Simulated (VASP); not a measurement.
# Ba3Ti3HClO9 in VASP: a series of runs, part 2 of 2

VASP 6.6.1. Earlier steps stand in the parts before.

## 3. Single point, PBE+D3(BJ)

File INCAR:

```
SYSTEM = Ba3Ti3HClO9
ALGO     = Normal         ! electronic algorithm
EDIFF    = 1E-6           ! SCF threshold, eV
ENCUT    = 520            ! plane-wave cutoff, eV
GGA      = PE             ! functional
ISIF     = 2              ! what is computed and relaxed
ISMEAR   = -1             ! smearing method
IVDW     = 12             ! dispersion correction
LASPH    = .TRUE.         ! aspherical terms in the spheres
LCHARG   = .FALSE.        ! write CHGCAR
LREAL    = Auto         
LWAVE    = .FALSE.        ! write WAVECAR
NBANDS   = 78             ! bands
NELM     = 80             ! most SCF steps
PREC     = Accurate       ! precision mode
SIGMA    = 0.05           ! smearing width, eV
```

File KPOINTS:

```
k-points
0
G
  2 2 1
  0 0 0
```

File POSCAR:

```
Ba3Ti3HClO9
1.0
    5.6545360000      0.0000000000      0.0000000000
   -2.8272680000      4.8969720000      0.0000000000
    0.0000000000      0.0000000000     19.6926520000
Ba Ti O Cl H
3 3 9 1 1
Direct
    0.0000000000      0.0000000000      0.0507803621
    0.6686635849      0.3353705106      0.1375081426
    0.4031337321      0.6672286466      0.2576646355
    0.3333284323      0.6666568647      0.1044450488
    0.0128590706      0.0186441744      0.2121146507
    0.5856136087      0.2611613871      0.3369530930
    0.4967661649      0.9935323298      0.0550306784
    0.0064663514      0.5032293425      0.0550306784
    0.4967629911      0.5032293425      0.0550306784
    0.1723510359      0.3308370969      0.1672349666
    0.7197066143      0.8840360941      0.1611108550
    0.1889157272      0.8641666728      0.1775789264
    0.7521636911      0.4845443266      0.2725280475
    0.2188786548      0.1340011746      0.3078762576
    0.7606932576      0.0781911761      0.3022193253
   -0.0211001189      0.7962063087      0.4131033240
   -0.3155494756      0.6502793971      0.4357970679
```

Potentials or basis: VASP PAW PBE potentials, release 64 (Ba_sv, Ti_sv, O, Cl, H).

Run with:

```bash
cat potpaw_PBE.64/Ba_sv/POTCAR potpaw_PBE.64/Ti_sv/POTCAR potpaw_PBE.64/O/POTCAR potpaw_PBE.64/Cl/POTCAR potpaw_PBE.64/H/POTCAR > POTCAR
mpirun -np 1 vasp_std > vasp.out
```

OUTCAR:

```text
SYSTEM = Ba3Ti3HClO9
   EDIFF = 1E-6
   ENCUT = 520
   GGA = PE
   ISIF = 2
   ISMEAR = -1
   IVDW = 12
   LASPH = .TRUE.
   LREAL = Auto
   NELM = 80
   PREC = Accurate
 IVDW          = 12

 ion  position               nearest neighbor table
   1  0.000  0.000  0.051-  11 2.57  10 2.81   8 2.83   9 2.83   7 2.83   7 2.83   8 2.83   9 2.83
                            12 2.96   5 3.18   4 3.43   4 3.43   4 3.43   2 3.68   2 3.68   2 3.69
   2  0.669  0.335  0.138-   8 2.32   9 2.33   7 2.33  11 2.75  13 2.76  12 2.80  10 2.85  10 2.92
                            11 3.00  12 3.07   4 3.32   4 3.33   4 3.34   5 3.53   5 3.56   5 3.65
   3  0.403  0.667  0.258-  15 2.36  10 2.45  11 2.48  12 2.56  13 2.66  14 2.83   4 3.04   5 3.13
                            13 3.30   5 3.32   6 3.34   6 3.36   5 3.74   2 3.77   2 4.06   2 4.31
[... 545 lines left out ...]
  external pressure =       48.42 kB  Pullay stress =        0.00 kB

 VOLUME and BASIS-vectors are now :
 -----------------------------------------------------------------------------
  energy-cutoff  :      520.00
  volume of cell :      545.29
      direct lattice vectors                 reciprocal lattice vectors
     5.654536000  0.000000000  0.000000000     0.176849170  0.102103912  0.000000000
    -2.827268000  4.896972000  0.000000000     0.000000000  0.204207825  0.000000000
     0.000000000  0.000000000 19.692652000     0.000000000  0.000000000  0.050780362

 POSITION                                       TOTAL-FORCE (eV/Angst)
 -----------------------------------------------------------------------------------
      0.00000      0.00000      1.00000         0.223861      0.082085     -2.771364
      2.83280      1.64230      2.70790         0.135807      0.166365      2.355153
      0.39310      3.26740      5.07410        -2.344901     -1.486243      3.178720
     -0.00000      3.26460      2.05680        -0.180982      0.360983     -5.907978
      0.02000      0.09130      4.17710         1.044822      0.666494      3.527074
      2.57300      1.27890      6.63550         1.319323     -0.580812     -2.816707
[... 9 lines left out ...]
      3.28414      3.89900      8.13510        -2.274341     -1.726626      1.066826
      2.03174      3.18440      8.58200         2.001887      1.011066     -0.458199
 -----------------------------------------------------------------------------------
    total drift:                                0.006762     -0.016014     -0.008735

  FREE ENERGIE OF THE ION-ELECTRON SYSTEM (eV)
  ---------------------------------------------------
  free  energy   TOTEN  =      -118.2311510638 eV

  energy  without entropy=     -118.1752424548  energy(sigma->0) =     -118.20319676
```

Wall time 9.3 min (1 thread of Intel Xeon Platinum 8259CL at 2.50GHz (Skylake/Cascade Lake), shared host); peak memory 0.65 GiB.

What came out:

```
Free energy                : -118.2312 eV
Largest force              : 5.922 eV/Å
Dispersion energy per atom : -0.171 eV
```

Forces on the atoms (eV/Å):
```
Ba   0.224  0.082 -2.771
Ba   0.136  0.166  2.355
Ba  -2.345 -1.486  3.179
Ti  -0.181  0.361 -5.908
Ti   1.045  0.666  3.527
Ti   1.319 -0.581 -2.817
O   -0.229 -2.039  0.057
O    1.898  1.326  0.277
O   -1.889  1.170  0.131
O    0.172  0.427  0.018
O   -1.225 -1.651  0.059
O    0.717 -0.792 -0.675
O   -0.863  1.927  0.478
O    2.825  0.570 -0.179
O   -1.331  0.568  1.660
Cl  -2.274 -1.727  1.067
H    2.002  1.011 -0.458
```

Levels at points of the mesh, in eV from the Fermi level:
```tsv
k point	band 62	band 63	band 64	band 65	band 66	band 67
(0.00, 0.00, 0.00)	-0.44	-0.40	-0.21	-0.02	1.55	1.64
(0.50, 0.00, 0.00)	-0.75	-0.37	-0.07	0.86	1.63	1.72
(0.00, 0.50, 0.00)	-0.74	-0.40	-0.07	0.59	1.37	1.73
(0.50, 0.50, 0.00)	-0.72	-0.35	-0.08	0.34	1.56	1.68
```

Caveat: the k points lie up to 0.64 Å⁻¹ apart; spin-orbit coupling is left out, which moves the levels of the heavy elements; semilocal functionals often make such compounds metallic where correlation or magnetic order opens a gap, which also shifts bond lengths.

## 4. Single point, PBE+D3(BJ)

File INCAR:

```
SYSTEM = Ba3Ti3HClO9
PREC = Accurate
ENCUT = 520
EDIFF = 1E-6
ISMEAR = -1
SIGMA = 0.05
LREAL = Auto
LASPH = .True.
NELM = 100
ALGO = Normal
ISIF = 2
LWAVE = .False.
LCHARG = .False.
GGA = PE
IVDW = 12
NBANDS = 78
```

File KPOINTS:

```
regular mesh
0
Gamma
  2 2 1
  0 0 0
```

File POSCAR:

```
Ba3Ti3HClO9
1.0
    5.6545360000      0.0000000000      0.0000000000
   -2.8272680000      4.8969720000      0.0000000000
    0.0000000000      0.0000000000     19.6926520000
Ba Ti O Cl H
3 3 9 1 1
Direct
    0.0000000000      0.0000000000      0.0507803621
    0.6796443610      0.3385153111      0.1390924899
    0.3755986640      0.6185250804      0.2556283430
    0.3333284323      0.6666568647      0.1044450488
    0.0244163188     -0.0544826476      0.2125869081
    0.6519403850      0.2524417130      0.3090238938
    0.4967661649      0.9935323298      0.0550306784
    0.0064663514      0.5032293425      0.0550306784
    0.4967629911      0.5032293425      0.0550306784
    0.1458293113      0.2964689200      0.1694032881
    0.7073696313      0.8351691617      0.1679103454
    0.1882182993      0.8138907063      0.1699466380
    0.8947277548      0.6330034152      0.2798454977
    0.3095815181      0.1348792682      0.2851825138
    0.6912358376      0.0232796920      0.3479927437
   -0.2156986968      0.9491579695      0.5365503844
   -0.0582656160      1.0500366349      0.4921124895
```

Run with:

```bash
cat potpaw_PBE.64/Ba_sv/POTCAR potpaw_PBE.64/Ti_sv/POTCAR potpaw_PBE.64/O/POTCAR potpaw_PBE.64/Cl/POTCAR potpaw_PBE.64/H/POTCAR > POTCAR
mpirun -np 1 vasp_std > vasp.out
```

Run time: 8.6 min. Hardware: 1 thread of Intel Xeon Platinum 8259CL at 2.50GHz (Skylake/Cascade Lake), shared host; peak memory 0.64 GiB.

Results (log left out):

| Property | Result |
| --- | --- |
| Free energy | -118.9461 eV |
| Largest force | 7.134 eV/Å |
| Band gap on the k mesh | 0.41 eV (least direct gap 0.52 eV) |
| Dispersion energy per atom | -0.162 eV |

Forces on the atoms (eV/Å):
```
Ba   0.006  0.193 -2.589
Ba  -0.219 -0.816  1.318
Ba  -0.689  0.021  4.376
Ti   1.056 -0.435 -7.042
Ti  -1.339  1.812  2.769
Ti  -1.831  4.564 -1.195
O    0.023 -1.972  0.689
O    1.560  0.986  0.246
O   -0.980  0.565  0.594
O    0.432 -0.883  0.058
O   -0.667 -0.364 -0.099
O    1.062  0.027 -0.947
O   -0.608 -1.706  0.409
O   -0.237  0.113  0.102
O    2.460 -2.077  1.381
Cl  -2.360 -1.934  3.394
H    2.331  1.906 -3.465
```

Levels at points of the mesh, in eV from the valence-band top:
| k point | band 60 | band 61 | band 62 | band 63 | band 64 | band 65 | band 66 | band 67 | band 68 | band 69 |
| --- | --- | --- | --- | --- | --- | --- | --- | --- | --- | --- |
| (0.00, 0.00, 0.00) | -1.19 | -1.12 | -0.26 | -0.21 | 0.00 | 0.55 | 1.51 | 1.90 | 2.14 | 2.19 |
| (0.50, 0.00, 0.00) | -1.13 | -0.84 | -0.59 | -0.18 | -0.08 | 0.59 | 1.26 | 2.12 | 2.30 | 2.51 |
| (0.00, 0.50, 0.00) | -1.18 | -0.79 | -0.53 | -0.26 | -0.04 | 0.54 | 1.49 | 2.23 | 2.25 | 2.48 |
| (0.50, 0.50, 0.00) | -1.09 | -0.75 | -0.53 | -0.31 | -0.11 | 0.41 | 1.52 | 2.04 | 2.23 | 2.66 |

Caveat: the k points lie up to 0.64 Å⁻¹ apart; spin-orbit coupling is left out, which moves the levels of the heavy elements.

## 5. Overview

```tsv
cell	gap on the mesh (eV)	largest force (eV/Å)
as given, atomic positions A	0.11	6.13
as given, atomic positions B	-	5.92
as given, atomic positions C	0.41	7.13
```

Alike in all rows: task single point; level PBE+D3(BJ); potentials or basis VASP PAW PBE potentials, release 64 (Ba_sv, Ti_sv, O, Cl, H); no spin polarisation; k mesh 2 × 2 × 1; cutoff (eV) 520; smearing fermi-dirac 0.05 eV.

Caveats: all runs use coarse meshes; spin-orbit coupling is left out, which moves the levels of the heavy elements; semilocal functionals often make such compounds metallic where correlation or magnetic order opens a gap, which also shifts bond lengths (at least some runs).

Absolute energies hang on the potentials; compare differences alone.
